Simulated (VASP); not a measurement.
# Au (P6_3/mmc) in VASP: notebook

The runs below take Au through relaxation of cell and atoms, single point, with B3LYP, HF, HSE06, PBE-based screened hybrid with 25 % exact exchange.

All numbers are computed with VASP 6.6.1; they aren't measurements. Logs are shortened: lines on timing, memory, paths and dates and some standing lists are left out, and cuts for length are marked.

## Step 1: The cell of the first run

It takes space group P6_3/mmc (No. 194, hexagonal). Conventional cell: a = 2.900 Å, b = 2.900 Å, c = 4.880 Å, α = 90.00°, β = 90.00°, γ = 120.00°. Au (site symmetry -6m2) has 12 Au at 2.90 to 2.96 Å within 3.8 Å.

This isn't the form of Au at room conditions, which is fcc.

## Step 2: Relaxation of cell and atoms, B3LYP

Contents of POSCAR:

```
Au
1.0
    2.9000000000      0.0000000000      0.0000000000
   -1.4500000000      2.5114736710      0.0000000000
    0.0000000000      0.0000000000      4.8800000000
Au
2
Direct
    0.6666666667      0.3333333333      0.2500000000
    0.3333333333      0.6666666667      0.7500000000
```

Contents of INCAR.step1:

```
SYSTEM = Au
ALGO = Normal
EDIFF = 1E-5
ENCUT = 600
GGA = PE
ISMEAR = -1
LASPH = .True.
LCHARG = .False.
LREAL = .False.
LWAVE = .True.
NBANDS = 18
NELM = 80
PREC = Accurate
SIGMA = 0.05
```

Contents of INCAR.step2:

```
SYSTEM = Au
AEXX = 0.2
AGGAC = 0.81
AGGAX = 0.72
ALDAC = 0.19
ALGO = Normal
EDIFF = 1E-7
EDIFFG = -0.01
ENCUT = 600
GGA = B3
IBRION = 2
ISIF = 3
ISMEAR = -1
ISTART = 1
LASPH = .True.
LCHARG = .False.
LHFCALC = .True.
LREAL = .False.
LWAVE = .False.
NELM = 80
NSW = 60
PREC = Accurate
PRECFOCK = Normal
SIGMA = 0.05
```

Contents of KPOINTS:

```
k-points
0
Gamma
  6 6 3
  0 0 0
```

Potentials or basis: VASP PAW PBE potentials, release 64 (Au).

Run with:

```sh
$ cat potpaw_PBE.64/Au/POTCAR > POTCAR
$ cp INCAR.step1 INCAR
$ mpirun -np 1 vasp_std > vasp.out
$ cp INCAR.step2 INCAR
$ mpirun -np 1 vasp_std > vasp.out
```

OUTCAR:

```text
SYSTEM = Au
   AEXX = 0.2
   EDIFF = 1E-7
   EDIFFG = -0.01
   ENCUT = 600
   GGA = B3
   IBRION = 2
   ISIF = 3
   ISMEAR = -1
   ISTART = 1
   LASPH = .True.
   LHFCALC = .True.
   LREAL = .False.
   NELM = 80
   NSW = 60
   PREC = Accurate
   PRECFOCK = Normal

 ion  position               nearest neighbor table
   1  0.667  0.333  0.250-   2 2.96   2 2.96   2 2.96   2 2.96   2 2.96   2 2.96
   2  0.333  0.667  0.750-   1 2.96   1 2.96   1 2.96   1 2.96   1 2.96   1 2.96

  LATTYP: Found a hexagonal cell.
 ALAT       =     2.9000000000
 C/A-ratio  =     1.6827586207

  Lattice vectors:

 A1 = (   2.9000000000,   0.0000000000,   0.0000000000)
 A2 = (  -1.4500000000,   2.5114736710,   0.0000000000)
 A3 = (   0.0000000000,   0.0000000000,   4.8800000000)

Analysis of symmetry for initial positions (statically):
=====================================================================
 Subroutine PRICEL returns:
 Original cell was already a primitive cell.

 Routine SETGRP: Setting up the symmetry group for a
 hexagonal supercell.

 Subroutine GETGRP returns: Found 24 space group operations
 (whereof 12 operations were pure point group operations)
 out of a pool of 24 trial point group operations.

The static configuration has the point symmetry D_3d.
 The point group associated with its full space group is D_6h.

Analysis of symmetry for dynamics (positions and initial velocities):
=====================================================================
 Subroutine PRICEL returns:
 Original cell was already a primitive cell.

 Routine SETGRP: Setting up the symmetry group for a
 hexagonal supercell.

 Subroutine GETGRP returns: Found 24 space group operations
 (whereof 12 operations were pure point group operations)
 out of a pool of 24 trial point group operations.

The dynamic configuration has the point symmetry D_3d.
 The point group associated with its full space group is D_6h.

 Subroutine INISYM returns: Found 24 space group operations
 (whereof 12 operations are pure point group operations),
 and found     1 'primitive' translations

----------------------------------------------------------------------------------------

                                     Primitive cell

  volume of cell :      35.5424

  direct lattice vectors                    reciprocal lattice vectors
     2.900000000  0.000000000  0.000000000     0.344827586  0.199086300  0.000000000
    -1.450000000  2.511473671  0.000000000     0.000000000  0.398172599  0.000000000
     0.000000000  0.000000000  4.880000000     0.000000000  0.000000000  0.204918033

  length of vectors
     2.900000000  2.900000000  4.880000000     0.398172599  0.398172599  0.204918033

  position of ions in fractional coordinates (direct lattice)
     0.666666667  0.333333333  0.250000000
     0.333333333  0.666666667  0.750000000

  ion indices of the primitive-cell ions
   primitive index   ion index
                 1           1
                 2           2

----------------------------------------------------------------------------------------

 KPOINTS: k-points

Automatic generation of k-mesh.
 Grid dimensions read from file:
 generate k-points for:    6    6    3

 Generating k-lattice:

  Cartesian coordinates                     Fractional coordinates (reciprocal lattice)
     0.057471264  0.033181050  0.000000000     0.166666667  0.000000000  0.000000000
     0.000000000  0.066362100  0.000000000     0.000000000  0.166666667  0.000000000
     0.000000000  0.000000000  0.068306011     0.000000000  0.000000000  0.333333333

  Length of vectors
     0.066362100  0.066362100  0.068306011

  Shift w.r.t. Gamma in fractional coordinates (k-lattice)
     0.000000000  0.000000000  0.000000000

 Subroutine IBZKPT returns following result:
 ===========================================

 Found     14 irreducible k-points:

 Following reciprocal coordinates:
            Coordinates               Weight
  0.000000  0.000000  0.000000      1.000000
  0.166667 -0.000000  0.000000      6.000000
  0.333333  0.000000  0.000000      6.000000
  0.500000  0.000000  0.000000      3.000000
  0.166667  0.166667  0.000000      6.000000
  0.333333  0.166667  0.000000     12.000000
  0.333333  0.333333  0.000000      2.000000
  0.000000  0.000000  0.333333      2.000000
  0.166667 -0.000000  0.333333     12.000000
  0.333333  0.000000  0.333333     12.000000
  0.500000  0.000000  0.333333      6.000000
  0.166667  0.166667  0.333333     12.000000
  0.333333  0.166667  0.333333     24.000000
  0.333333  0.333333  0.333333      4.000000
   k-points           NKPTS =     14   k-points in BZ     NKDIM =    108   number of bands    NBANDS=     15
   number of dos      NEDOS =    301   number of ions     NIONS =      2
   total plane-waves  NPLWV =  23040
   dimension x,y,z NGX =    24 NGY =   24 NGZ =   40
   dimension x,y,z NGXF=    48 NGYF=   48 NGZF=   80
   ions per type =               2
   NGX,Y,Z   is equivalent  to a cutoff of  13.76, 13.76, 13.63 a.u.
   NGXF,Y,Z  is equivalent  to a cutoff of  27.52, 27.52, 27.25 a.u.
 SYSTEM =  Au
   PREC   = accura    normal or accurate (medium, high low for compatibility)
   ISTART =      1    job   : 0-new  1-cont  2-samecut
   ICHARG =      0    charge: 1-file 2-atom 10-const
   ISPIN  =      1    spin polarized calculation?
   LNONCOLLINEAR =      F non collinear calculations
   LSORBIT =      F    spin-orbit coupling
   LASPH  =      T    aspherical Exc in radial PAW
   ENCUT  =  600.0 eV  44.10 Ry    6.64 a.u.   5.79  5.79  9.75*2*pi/ulx,y,z
   NELM   =     80;   NELMIN=  2; NELMDL=  0     # of ELM steps
   EDIFF  = 0.1E-06   stopping-criterion for ELM
   LREAL  =      F    real-space projection
   EDIFFG = -.1E-01   stopping-criterion for IOM
   NSW    =     60    number of steps for IOM
   IBRION =      2    ionic relax: 0-MD 1-quasi-New 2-CG
   NFREE  =      1    steps in history (QN), initial steepest desc. (CG)
   ISIF   =      3    stress and relaxation
   ISYM   =      3    0-nonsym 1-usesym 2-fastsym
   POTIM  = 0.5000    time-step for ionic-motion
   TEBEG  =    0.0;   TEEND  =   0.0 temperature during run
   PSTRESS=    0.0 pullay stress
   NELECT =      22.0000    total number of electrons
   NUPDOWN=      -1.0000    fix difference up-down
   EMIN   =  10.00;   EMAX   =-10.00  energy-range for DOS
   EFERMI =   0.00;   METHOD = LEGACY
   ISMEAR =    -1;   SIGMA  =   0.05  broadening in eV -4-tet -1-fermi 0-gaus
   EFERMI_NEDOS =   21; number of points for ismear=-14 and -15
   IALGO  =     38    algorithm
   IMIX   =      1    mixing-type and parameters
     AMIX     =   0.40;   BMIX     =  1.00
     AMIX_MAG =   1.60;   BMIX_MAG =  1.00
  volume/ion in A,a.u.               =      17.77       119.93
  Fermi-wavevector in a.u.,A,eV,Ry     =   1.395191  2.636528 26.484517  1.946557
  Thomas-Fermi vector in A             =   2.518667
   LORBIT       =      0    0 simple, 1 ext, 2 COOP (PROOUT), +10 PAW based schemes
   GGA     = B3    functional components
   LHFCALC =     T    Hartree Fock is set to
   PRECFOCK=normal    Normal, Fast or Accurate (Low or Medium for compatibility)
   ENCUT4O =  -1.0   cutoff for four orbital integrals eV
   NKREDX  =     1    reduce k-point grid by
   NKREDY  =     1    reduce k-point grid by
   NKREDZ  =     1    reduce k-point grid by
   AEXX    =    0.2000 exact exchange contribution
   HFSCREEN=    0.0000 screening length (either q_TF or 0.3 A-1)
   HFSCREENC=   0.0000 screening length for correlation (either q_TF or 0.3 A-1)
   ENCUTFOCK=  -1.0 apply spherical cutoff to Coloumb kernel
   IVDW    =     0    specifies the selected vdW correction
   LEPSILON=     F    determine dielectric tensor
   LRPA    =     F    only Hartree local field effects (RPA)
 conjugate gradient relaxation of ions
 non-spin polarized calculation
  energy-cutoff  :      600.00
  volume of cell :       35.54
 maximum number of plane-waves:      1198
 NGX is ok and might be reduce to    24

--------------------------------------- Ionic step        1  -------------------------------------------

 number of electron      22.0000001 magnetization

 Free energy of the ion-electron system (eV)
  ---------------------------------------------------
  ext. energy  EPLUGINS =         0.00000000
  ---------------------------------------------------
  free energy    TOTEN  =        -5.52502661 eV

  energy without entropy =       -5.52485715  energy(sigma->0) =       -5.52494188

------------------------ aborting loop because EDIFF is reached ----------------------------------------

  FORCE on cell =-STRESS in cart. coord.  units (eV):
  Direction    XX          YY          ZZ          XY          YZ          ZX
  --------------------------------------------------------------------------------------
  -------------------------------------------------------------------------------------
  Total        1.7246301      1.7246301      3.5892971      0.0000000      0.0000000      0.0000000
  in kB       77.7427830     77.7427830    161.7981449      0.0000000      0.0000000      0.0000000
  external PRESSURE =     105.7612370 kB  Pullay stress =       0.0000000 kB
[... 201 lines left out ...]
  energy  without entropy=       -5.6606436381  energy(sigma->0) =       -5.66067768

--------------------------------------- Ionic step        7  -------------------------------------------

 number of electron      22.0000005 magnetization

 Free energy of the ion-electron system (eV)
  ---------------------------------------------------
  ext. energy  EPLUGINS =         0.00000000
  ---------------------------------------------------
  free energy    TOTEN  =        -5.66090435 eV

  energy without entropy =       -5.66083696  energy(sigma->0) =       -5.66087066

 E-fermi :   7.8512     XC(G=0):  -9.4778

 val. band max:        7.4493481056   @ k =   0.3333   0.1667   0.0000
 cond. band min:       8.2879281553   @ k =   0.3333   0.1667   0.3333
 fundamental gap:      0.8385800498
 Fermi energy:         7.8512451198

 k-point     1 :       0.0000    0.0000    0.0000
  band No.  band energies     occupation
      1      -1.9714      2.00000
      2      -0.1448      2.00000
      3       1.8107      2.00000
      4       2.3564      2.00000
      5       2.3564      2.00000
      6       2.5338      2.00000
      7       2.5338      2.00000
      8       3.5784      2.00000
      9       3.5784      2.00000
     10       4.4604      2.00000
     11       4.4604      2.00000
     12       6.5680      2.00000
     13       9.3440      0.00000
     14      22.7735      0.00000
     15      24.0662      0.00000
[... 261 lines left out ...]
  FREE ENERGIE OF THE ION-ELECTRON SYSTEM (eV)
  ---------------------------------------------------
  free  energy   TOTEN  =        -5.6609043522 eV

  energy  without entropy=       -5.6608369630  energy(sigma->0) =       -5.66087066

 reached required accuracy - stopping structural energy minimisation
```

Wall time 2.2 h (1 thread of Intel Xeon 6975P-C (Granite Rapids), shared host); peak memory 0.19 GiB.

What came out:

| Item | Value |
| --- | --- |
| Free energy | -5.6609 eV |
| Relaxed volume | 19.35 Å³/atom |
| Relaxed cell | a = 2.906 Å, b = 2.906 Å, c = 5.293 Å, α = 90.00°, β = 90.00°, γ = 120.00° |
| Space group after relaxing (to 0.1 Å) | P6_3/mmc (No. 194) |
| Energy gained by relaxing | 67.9 meV/atom |
| Ionic steps | 7 |
| Pressure after relaxing | 0.0 GPa |
| Band gap on the k mesh | zero (bands 11 and 12 overlap by 7.50 eV) |

Step by step:
```csv
step,energy change (eV),largest force (eV/Å),pressure (GPa),volume (Å³)
1,0.0000,0.0000,10.58,35.54
2,-0.0383,0.0000,-7.29,41.90
3,-0.1087,0.0000,-1.07,38.77
4,-0.1317,0.0000,-0.19,38.60
5,-0.1355,0.0000,0.58,38.49
6,-0.1357,0.0000,-0.38,38.86
7,-0.1359,0.0000,0.00,38.71
```

Final structure:
```cif
data_structure
_symmetry_space_group_name_H-M 'P 1'
_symmetry_Int_Tables_number 1
_cell_length_a 2.9059
_cell_length_b 2.9059
_cell_length_c 5.2932
_cell_angle_alpha 90.000
_cell_angle_beta 90.000
_cell_angle_gamma 120.000
_cell_volume 38.71
loop_
_atom_site_label
_atom_site_type_symbol
_atom_site_fract_x
_atom_site_fract_y
_atom_site_fract_z
_atom_site_occupancy
Au1 Au 0.66667 0.33333 0.25000 1
Au2 Au 0.33333 0.66667 0.75000 1
```

Caveat: the k points lie up to 0.42 Å⁻¹ apart in the final cell, too coarse for converged energies and pressures of a metal; the PAW data sets were made with another functional, which shifts forces and pressure a little; spin-orbit coupling is left out, which moves the levels of the heavy elements.

## Step 3: Single point, HF

This run uses another cell than the first one, of 20.71 Å³/atom.

Contents of POSCAR:

```
Au
1.0
    2.9878799228      0.0000000000      0.0000000000
   -1.4939399614      2.5875799166      0.0000000000
    0.0000000000      0.0000000000      5.3575214689
Au
2
Direct
    0.6666666667      0.3333333333      0.2500000000
    0.3333333333      0.6666666667      0.7500000000
```

Contents of INCAR.step1:

```
SYSTEM = Au
PREC     = Accurate       ! precision mode
ENCUT    = 400            ! plane-wave cutoff, eV
EDIFF    = 1E-5           ! SCF threshold, eV
ISMEAR   = -1             ! smearing method
SIGMA    = 0.05           ! smearing width, eV
LREAL    = .False.        ! projectors in reciprocal space
LASPH    = .True.         ! aspherical terms in the spheres
NELM     = 120            ! most SCF steps
ALGO     = Normal         ! electronic algorithm
ISIF     = 2              ! what is computed and relaxed
LWAVE    = .True.         ! write WAVECAR
LCHARG   = .False.        ! write CHGCAR
NBANDS   = 26             ! bands
GGA      = PE             ! functional
GGA_COMPAT= .False.
```

Contents of INCAR.step2:

```
SYSTEM = Au
PREC     = Accurate       ! precision mode
ENCUT    = 400            ! plane-wave cutoff, eV
EDIFF    = 1E-6           ! SCF threshold, eV
ISMEAR   = -1             ! smearing method
SIGMA    = 0.05           ! smearing width, eV
LREAL    = .False.        ! projectors in reciprocal space
LASPH    = .True.         ! aspherical terms in the spheres
NELM     = 120            ! most SCF steps
ALGO     = Normal         ! electronic algorithm
ISIF     = 2              ! what is computed and relaxed
LWAVE    = .False.        ! write WAVECAR
LCHARG   = .False.        ! write CHGCAR
GGA      = PE             ! functional
LHFCALC  = .True.         ! exact exchange
AEXX     = 1.0            ! exact-exchange fraction
ALDAC    = 0.0          
AGGAC    = 0.0          
PRECFOCK = Normal       
NBANDS   = 26             ! bands
ISTART   = 1            
GGA_COMPAT= .False.
```

Contents of KPOINTS:

```
Automatic mesh
0
Gamma
  6 6 3
  0 0 0
```

Potentials or basis: VASP PAW PBE potentials, release 64 (Au_sv_GW).

Run with:

```sh
$ cat potpaw_PBE.64/Au_sv_GW/POTCAR > POTCAR
$ cp INCAR.step1 INCAR
$ mpirun -np 1 vasp_std > vasp.out
$ cp INCAR.step2 INCAR
$ mpirun -np 1 vasp_std > vasp.out
```

It took 33 min on 1 thread of Intel Xeon 6975P-C (Granite Rapids), shared host; peak memory 0.16 GiB.

Results (log left out):

- Free energy: 12.3263 eV
- Pressure: -4.6 GPa
- Band gap on the k mesh: zero (bands 19 and 20 overlap by 14.02 eV)

Levels at points of the mesh, in eV from the Fermi level:
| k point | band 15 | band 16 | band 17 | band 18 | band 19 | band 20 | band 21 | band 22 | band 23 | band 24 |
| --- | --- | --- | --- | --- | --- | --- | --- | --- | --- | --- |
| (0.00, 0.00, 0.00) | -10.11 | -9.21 | -9.21 | -8.15 | -8.15 | -1.68 | 3.67 | 19.08 | 19.69 | 21.54 |
| (0.50, 0.00, 0.00) | -8.41 | -8.14 | -7.44 | -7.31 | 2.01 | 3.78 | 9.24 | 10.42 | 11.20 | 14.51 |

Caveat: the k points lie up to 0.40 Å⁻¹ apart, too coarse for converged energies and pressures of a metal; the PAW data sets were made with another functional, which shifts forces and pressure a little; spin-orbit coupling is left out, which moves the levels of the heavy elements.

## Step 4: Single point, HSE06

This run uses another cell than the first one, of 17.87 Å³/atom.

Contents of POSCAR:

```
Au
1.0
    2.8451442035      0.0000000000      0.0000000000
   -1.4225721017      2.4639671576      0.0000000000
    0.0000000000      0.0000000000      5.0991158188
Au
2
Direct
    0.6666666667      0.3333333333      0.2500000000
    0.3333333333      0.6666666667      0.7500000000
```

Contents of INCAR.step1:

```
PREC = Accurate
ENCUT = 520
EDIFF = 1E-5
ISMEAR = -1
SIGMA = 0.05
LREAL = F
LASPH = T
NELM = 60
ALGO = Normal
ISIF = 2
LWAVE = T
LCHARG = F
GGA = PE
NBANDS = 18
```

Contents of INCAR.step2:

```
PREC = Accurate
ENCUT = 520
EDIFF = 1E-6
ISMEAR = -1
SIGMA = 0.05
LREAL = F
LASPH = T
NELM = 60
ALGO = Normal
ISIF = 2
LWAVE = F
LCHARG = F
GGA = PE
LHFCALC = T
HFSCREEN = 0.2079
PRECFOCK = Normal
ISTART = 1
NBANDS = 18
```

Contents of KPOINTS:

```
Automatic mesh
0
Gamma
  6 6 3
```

Potentials or basis: VASP PAW PBE potentials, release 64 (Au).

Run with:

```sh
$ cat potpaw_PBE.64/Au/POTCAR > POTCAR
$ cp INCAR.step1 INCAR
$ mpirun -np 1 vasp_std > vasp.out
$ cp INCAR.step2 INCAR
$ mpirun -np 1 vasp_std > vasp.out
```

Run time: 19 min. Hardware: 1 thread of Intel Xeon Platinum 8259CL at 2.50GHz (Skylake/Cascade Lake), shared host; peak memory 0.26 GiB.

Results (log left out):

* Free energy: -6.6746 eV
* Pressure: 0.2 GPa
* Band gap on the k mesh: zero (bands 11 and 12 overlap by 7.47 eV)

Stress tensor (GPa, compression positive):
```
 0.25  0.00  0.00
 0.00  0.25  0.00
 0.00  0.00 -0.01
```

Levels at points of the mesh, in eV from the Fermi level:
| k point | band 8 | band 9 | band 10 | band 11 | band 12 | band 13 | band 14 | band 15 |
| --- | --- | --- | --- | --- | --- | --- | --- | --- |
| (0.00, 0.00, 0.00) | -4.28 | -4.28 | -3.20 | -3.20 | -1.50 | 1.96 | 15.34 | 15.86 |
| (0.50, 0.00, 0.00) | -3.15 | -2.57 | -2.45 | 0.41 | 1.96 | 5.95 | 7.42 | 7.76 |

Caveat: the k points lie up to 0.43 Å⁻¹ apart, too coarse for converged energies and pressures of a metal; the PAW data sets were made with another functional, which shifts forces and pressure a little; spin-orbit coupling is left out, which moves the levels of the heavy elements.

(Continued in part 2 of 2.)

The gap in the log of VASP goes by the Fermi energy; the results here count the filled bands.